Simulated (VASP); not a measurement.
Here is a VASP 6.6.1 calculation.

File INCAR:

```
SYSTEM = CuO2
PREC = Accurate
ENCUT = 520
EDIFF = 1E-7
ISMEAR = -1
SIGMA = 0.06122561905347299
LREAL = .False.
LASPH = .True.
NELM = 100
ALGO = Normal
ISIF = 2
LWAVE = .False.
LCHARG = .False.
GGA = PE
NBANDS = 18
```

KPOINTS

```
regular mesh
0
Gamma
  20 20 20
  0 0 0
```

File POSCAR:

```
CuO2
1.0
    0.0000000000      2.4642149867      2.4642149867
    2.4642149867      0.0000000000      2.4642149867
    2.4642149867      2.4642149867      0.0000000000
Cu O
1 2
Direct
    0.0000000000      0.0000000000      0.0000000000
    0.2500000000      0.2500000000      0.2500000000
    0.7500000000      0.7500000000      0.7500000000
```

Potentials or basis: VASP PAW PBE potentials, release 64 (Cu, O).

Launch:

```bash
$ cat potpaw_PBE.64/Cu/POTCAR potpaw_PBE.64/O/POTCAR > POTCAR
$ mpirun -np 1 vasp_std > vasp.out
```

Problem. What does it give for the pressure?

Solution. -8.1 GPa.

Problem. Estimate the band gap on the k mesh.

Solution. Zero (an odd number of electrons rules out a gap without spin polarisation).

Caveat: the cell stands under tension; an odd number of electrons without spin polarisation forces a metal; a magnetic or distorted state may lie lower; semilocal functionals often make such compounds metallic where correlation or magnetic order opens a gap, which also shifts bond lengths. With open d or f shells a metallic result of PBE can be an artefact of self-interaction; +U or a hybrid may open a gap.

The PBE single point behind this (3 atoms in its input) took 2.4 min of wall time on one MPI rank of AMD EPYC 9R45 (Zen 5). The host was shared, so the time is rough.
